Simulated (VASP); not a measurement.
# Ga (I4/mmm) in VASP: further runs

The runs below take Ga through electric field gradients, with LDA.

All numbers are computed with VASP 6.6.1; they aren't measurements. Logs are shortened: lines on timing, memory, paths and dates and some standing lists are left out, and cuts for length are marked.

### Step 1. The cell of the first run

The structure is tetragonal, space group I4/mmm (No. 139). Conventional cell: a = 2.799 Å, b = 2.799 Å, c = 4.443 Å, α = 90.00°, β = 90.00°, γ = 90.00°. Ga (site symmetry 4/mmm) has 12 Ga at 2.80 to 2.98 Å within 3.7 Å.

### Step 2. Electric field gradients, LDA (17.40 Å³/atom)

The input, INCAR:

```
  ALGO = Normal
  EDIFF = 1E-8
  ENCUT = 520
  GGA = CA
  ISIF = 2
  ISMEAR = -1
  ISYM = 0
  LASPH = T
  LCHARG = F
  LEFG = T
  LREAL = F
  LWAVE = F
  NBANDS = 12
  NELM = 60
  PREC = Accurate
  SIGMA = 0.05
```

The input, KPOINTS:

```
k-points
0
Gamma
  14 14 16
```

The input, POSCAR:

```
Ga
1.0
   -1.3993043128      1.3993043128      2.2215450948
    1.3993043128     -1.3993043128      2.2215450948
    1.3993043128      1.3993043128     -2.2215450948
Ga
1
Direct
    0.0000000000      0.0000000000      0.0000000000
```

Potentials or basis: VASP PAW LDA potentials, release 64 (Ga_d).

Started as:

```sh
> cat potpaw_LDA.64/Ga_d/POTCAR > POTCAR
> mpirun -np 1 vasp_std > vasp.out
```

OUTCAR:

```text
EDIFF = 1E-8
   ENCUT = 520
   GGA = CA
   ISIF = 2
   ISMEAR = -1
   ISYM = 0
   LASPH = T
   LREAL = F
   NELM = 60
   PREC = Accurate

 ion  position               nearest neighbor table
   1  0.000  0.000  0.000-

IMPORTANT INFORMATION: All symmetrisations will be switched off!
NOSYMM: (Re-)initialisation of all symmetry stuff for point group C_1.

----------------------------------------------------------------------------------------

                                     Primitive cell

  volume of cell :      17.3996

  direct lattice vectors                    reciprocal lattice vectors
    -1.399304313  1.399304313  2.221545095     0.000000000  0.357320417  0.225068580
     1.399304313 -1.399304313  2.221545095     0.357320417  0.000000000  0.225068580
     1.399304313  1.399304313 -2.221545095     0.357320417  0.357320417  0.000000000

  length of vectors
     2.975124826  2.975124826  2.975124826     0.422295804  0.422295804  0.505327379

  position of ions in fractional coordinates (direct lattice)
     0.000000000  0.000000000  0.000000000

  ion indices of the primitive-cell ions
   primitive index   ion index
                 1           1

----------------------------------------------------------------------------------------

 KPOINTS: k-points

Automatic generation of k-mesh.
 Grid dimensions read from file:
 generate k-points for:   14   14   16

 Generating k-lattice:

  Cartesian coordinates                     Fractional coordinates (reciprocal lattice)
     0.000000000  0.025522887  0.016076327     0.071428571  0.000000000 -0.000000000
     0.025522887  0.000000000  0.016076327     0.000000000  0.071428571 -0.000000000
     0.022332526  0.022332526  0.000000000     0.000000000  0.000000000  0.062500000

  Length of vectors
     0.030163986  0.030163986  0.031582961

  Shift w.r.t. Gamma in fractional coordinates (k-lattice)
     0.000000000  0.000000000  0.000000000

 -----------------------------------------------------------------------------
|                                                                             |
|           W    W    AA    RRRRR   N    N  II  N    N   GGGG   !!!           |
|           W    W   A  A   R    R  NN   N  II  NN   N  G    G  !!!           |
|           W    W  A    A  R    R  N N  N  II  N N  N  G       !!!           |
|           W WW W  AAAAAA  RRRRR   N  N N  II  N  N N  G  GGG   !            |
|           WW  WW  A    A  R   R   N   NN  II  N   NN  G    G                |
|           W    W  A    A  R    R  N    N  II  N    N   GGGG   !!!           |
|                                                                             |
|     Your reciprocal lattice and k-lattice belong to different lattice       |
|     classes:                                                                |
|                                                                             |
|        The reciprocal lattice is body-centered tetragonal,                  |
|        whereas your k-lattice is base-centered monoclinic.                  |
|                                                                             |
|     Results are often still useful ...                                      |
|                                                                             |
 -----------------------------------------------------------------------------

 WARNING: IBZKPT: internal override: KBLOWUP is changed to .FALSE.
      ... skipping the blow-up phase ...

 Subroutine IBZKPT returns following result:
 ===========================================

 Found   1572 irreducible k-points:

 Following reciprocal coordinates:
            Coordinates               Weight
  0.000000  0.000000  0.000000      1.000000
  0.071429 -0.000000  0.000000      2.000000
  0.142857  0.000000  0.000000      2.000000
  0.214286  0.000000 -0.000000      2.000000
  0.285714  0.000000  0.000000      2.000000
  0.357143  0.000000 -0.000000      2.000000
[... 16 lines left out ...]
  0.000000  0.142857  0.000000      2.000000
  0.071429  0.142857 -0.000000      2.000000
 [... further k-points ...]
   k-points           NKPTS =   1572   k-points in BZ     NKDIM =   1572   number of bands    NBANDS=     12
   number of dos      NEDOS =    301   number of ions     NIONS =      1
   total plane-waves  NPLWV =  13824
   dimension x,y,z NGX =    24 NGY =   24 NGZ =   24
   dimension x,y,z NGXF=    48 NGYF=   48 NGZF=   48
   ions per type =               1
   NGX,Y,Z   is equivalent  to a cutoff of  13.41, 13.41, 13.41 a.u.
   NGXF,Y,Z  is equivalent  to a cutoff of  26.82, 26.82, 26.82 a.u.
 SYSTEM =  unknown system
   PREC   = accura    normal or accurate (medium, high low for compatibility)
   ISTART =      0    job   : 0-new  1-cont  2-samecut
   ICHARG =      2    charge: 1-file 2-atom 10-const
   ISPIN  =      1    spin polarized calculation?
   LNONCOLLINEAR =      F non collinear calculations
   LSORBIT =      F    spin-orbit coupling
   LASPH  =      T    aspherical Exc in radial PAW
   ENCUT  =  520.0 eV  38.22 Ry    6.18 a.u.   5.53  5.53  5.53*2*pi/ulx,y,z
   NELM   =     60;   NELMIN=  2; NELMDL= -5     # of ELM steps
   EDIFF  = 0.1E-07   stopping-criterion for ELM
   LREAL  =      F    real-space projection
   EDIFFG = 0.1E-06   stopping-criterion for IOM
   NSW    =      0    number of steps for IOM
   IBRION =     -1    ionic relax: 0-MD 1-quasi-New 2-CG
   NFREE  =      0    steps in history (QN), initial steepest desc. (CG)
   ISIF   =      2    stress and relaxation
   ISYM   =      0    0-nonsym 1-usesym 2-fastsym
   POTIM  = 0.5000    time-step for ionic-motion
   TEBEG  =    0.0;   TEEND  =   0.0 temperature during run
   PSTRESS=    0.0 pullay stress
   NELECT =      13.0000    total number of electrons
   NUPDOWN=      -1.0000    fix difference up-down
   EMIN   =  10.00;   EMAX   =-10.00  energy-range for DOS
   EFERMI =   0.00;   METHOD = LEGACY
   ISMEAR =    -1;   SIGMA  =   0.05  broadening in eV -4-tet -1-fermi 0-gaus
   EFERMI_NEDOS =   21; number of points for ismear=-14 and -15
   IALGO  =     38    algorithm
   IMIX   =      4    mixing-type and parameters
     AMIX     =   0.40;   BMIX     =  1.00
     AMIX_MAG =   1.60;   BMIX_MAG =  1.00
  volume/ion in A,a.u.               =      17.40       117.42
  Fermi-wavevector in a.u.,A,eV,Ry     =   1.485512  2.807210 30.024595  2.206746
  Thomas-Fermi vector in A             =   2.598914
   LORBIT       =      0    0 simple, 1 ext, 2 COOP (PROOUT), +10 PAW based schemes
   GGA     = CA    functional components
   LHFCALC =     F    Hartree Fock is set to
   AEXX    =    0.0000 exact exchange contribution
   IVDW    =     0    specifies the selected vdW correction
   LEPSILON=     F    determine dielectric tensor
   LRPA    =     F    only Hartree local field effects (RPA)
 non-spin polarized calculation
  energy-cutoff  :      520.00
  volume of cell :       17.40
 maximum number of plane-waves:       481
 NGX is ok and might be reduce to    24

 number of electron      12.9999998 magnetization

 Free energy of the ion-electron system (eV)
  ---------------------------------------------------
  ext. energy  EPLUGINS =         0.00000000
  ---------------------------------------------------
  free energy    TOTEN  =        -3.56392639 eV

  energy without entropy =       -3.56126381  energy(sigma->0) =       -3.56259510

 E-fermi :   6.0930     XC(G=0): -11.7465

 val. band max:        6.0697166061   @ k =   0.0714  -0.3571   0.3125
 cond. band min:       6.1040763062   @ k =   0.3571  -0.0714   0.3750
 fundamental gap:      0.0343597001
 Fermi energy:         6.0929611088

 k-point     1 :       0.0000    0.0000    0.0000
  band No.  band energies     occupation
      1      -9.0793      2.00000
      2      -8.9430      2.00000
      3      -8.9429      2.00000
      4      -8.9187      2.00000
      5      -8.7761      2.00000
      6      -5.6031      2.00000
      7      19.0664      0.00000
      8      19.0665      0.00000
      9      19.0838      0.00000
     10      22.6946      0.00000
     11      22.7095      0.00000
     12      23.3364      0.00000

 k-point     2 :       0.0714   -0.0000    0.0000
  band No.  band energies     occupation
      1      -9.0715      2.00000
      2      -8.9459      2.00000
      3      -8.9365      2.00000
      4      -8.9160      2.00000
      5      -8.7801      2.00000
      6      -5.4635      2.00000
      7      17.4028      0.00000
      8      18.6198      0.00000
      9      18.8989      0.00000
     10      21.6968      0.00000
     11      23.2683      0.00000
     12      23.7381      0.00000

 k-point     3 :       0.1429    0.0000    0.0000
  band No.  band energies     occupation
      1      -9.0554      2.00000
      2      -8.9597      2.00000
      3      -8.9202      2.00000
      4      -8.8992      2.00000
      5      -8.7892      2.00000
      6      -5.0414      2.00000
      7      14.4359      0.00000
      8      17.6888      0.00000
      9      18.5499      0.00000
     10      21.2820      0.00000
     11      22.6120      0.00000
     12      24.7525      0.00000
[... 286 lines left out ...]
 k-point    23 :       0.0000    0.1429    0.0000
  band No.  band energies     occupation
      1      -9.0554      2.00000
      2      -8.9597      2.00000
      3      -8.9202      2.00000
      4      -8.8992      2.00000
      5      -8.7892      2.00000
      6      -5.0414      2.00000
      7      14.4359      0.00000
      8      17.6888      0.00000
      9      18.5499      0.00000
     10      21.2820      0.00000
     11      22.6120      0.00000
     12      24.7525      0.00000

 k-point    24 :       0.0714    0.1429   -0.0000
  band No.  band energies     occupation
      1      -9.0529      2.00000
      2      -8.9554      2.00000
      3      -8.9219      2.00000
      4      -8.8901      2.00000
      5      -8.7878      2.00000
      6      -4.7388      2.00000
      7      13.6750      0.00000
      8      16.0551      0.00000
      9      18.2075      0.00000
     10      21.4606      0.00000
     11      22.1253      0.00000
     12      24.3435      0.00000

 [... further k-points ...]
[... 5 lines left out ...]
  --------------------------------------------------------------------------------------
  -------------------------------------------------------------------------------------
  Total       -0.1000695     -0.1000695     -0.1150241     -0.0100994      0.0111400      0.0111402
  in kB       -9.2145233     -9.2145196    -10.5915619     -0.9299684      1.0257835      1.0258042
  external PRESSURE =      -9.6735350 kB  Pullay stress =       0.0000000 kB

 VOLUME and BASIS-vectors are now :
 -----------------------------------------------------------------------------
  energy-cutoff  :      520.00
  volume of cell :       17.40
      direct lattice vectors                 reciprocal lattice vectors
    -1.399304313  1.399304313  2.221545095     0.000000000  0.357320417  0.225068580
     1.399304313 -1.399304313  2.221545095     0.357320417  0.000000000  0.225068580
     1.399304313  1.399304313 -2.221545095     0.357320417  0.357320417  0.000000000

 POSITION                                       TOTAL-FORCE (eV/Angst)
 -----------------------------------------------------------------------------------
      0.00000      0.00000      0.00000        -0.000000      0.000000      0.000000
 -----------------------------------------------------------------------------------
    total drift:                               -0.000000      0.000000      0.000000

  FREE ENERGIE OF THE ION-ELECTRON SYSTEM (eV)
  ---------------------------------------------------
  free  energy   TOTEN  =        -3.5639263936 eV

  energy  without entropy=       -3.5612638052  energy(sigma->0) =       -3.56259510

 Electric field gradients (V/A^2)
---------------------------------------------------------------------
 ion       V_xx      V_yy      V_zz      V_xy      V_xz      V_yz
---------------------------------------------------------------------
   1     -10.533   -10.533    21.066     0.103     0.213     0.213
---------------------------------------------------------------------

 Electric field gradients after diagonalization (V/A^2)
 (convention: |V_zz| > |V_xx| > |V_yy|)
----------------------------------------------------------------------
 ion       V_xx      V_yy      V_zz     asymmetry (V_yy - V_xx)/ V_zz
----------------------------------------------------------------------
   1     -10.636   -10.433    21.069       0.010
----------------------------------------------------------------------

           NMR quadrupolar parameters

 Cq : quadrupolar parameter    Cq=e*Q*V_zz/h
 eta: asymmetry parameters     (V_yy - V_xx)/ V_zz
 Q  : nuclear electric quadrupole moment in mb (millibarn)
----------------------------------------------------------------------
 ion       Cq(MHz)       eta       Q (mb)
----------------------------------------------------------------------
   1       0.051       0.010       1.000
----------------------------------------------------------------------
```

Wall time 2.3 min (1 thread of Intel Xeon Platinum 8559C (Emerald Rapids), shared host); peak memory 0.4 GiB.

What came out:

| Item | Value |
| --- | --- |
| Free energy | -3.5639 eV |
| Pressure | -1.0 GPa |
| Band gap on the k mesh | zero (an odd number of electrons rules out a gap without spin polarisation) |
| Largest electric field gradient by atom | Ga +21.1 V/Å² |

Levels at points of the mesh, in eV from the Fermi level:
```
           k point  band 2  band 3  band 4  band 5  band 6  band 7  band 8  band 9  band 10  band 11
(0.00, 0.00, 0.00)  -15.04  -15.04  -15.01  -14.87  -11.70   12.97   12.97   12.99    16.60    16.62
(0.50, 0.00, 0.00)  -15.14  -15.02  -14.83  -14.79   -5.04   -4.32    8.71   11.88    12.99    15.82
(0.00, 0.50, 0.00)  -15.14  -15.02  -14.83  -14.79   -5.04   -4.32    8.71   11.88    12.99    15.82
(0.50, 0.50, 0.00)  -15.23  -14.83  -14.83  -14.72   -2.29   -1.39    4.11    5.03     8.34     8.36
(0.00, 0.00, 0.50)  -15.23  -14.83  -14.83  -14.72   -2.29   -1.39    4.11    5.03     8.34     8.36
(0.50, 0.00, 0.50)  -15.14  -15.02  -14.83  -14.79   -5.04   -4.32    8.71   11.88    12.99    15.82
(0.00, 0.50, 0.50)  -15.14  -15.02  -14.83  -14.79   -5.04   -4.32    8.71   11.88    12.99    15.82
(0.50, 0.50, 0.50)  -15.23  -14.80  -14.79  -14.79   -3.90   -3.71    6.54    6.54     9.94    10.74
```

Electric field gradients, principal values (V/Å²):
```tsv
atom	least	middle	greatest (by size)
1 Ga	-10.433	-10.636	21.069
```

Caveat: without QUAD_EFG the Cq values of the log hold for a quadrupole moment of 1 mb, not for the nuclei.

(Part 1 of 3 ends here.)

The gap in the log of VASP goes by the Fermi energy; the results here count the filled bands.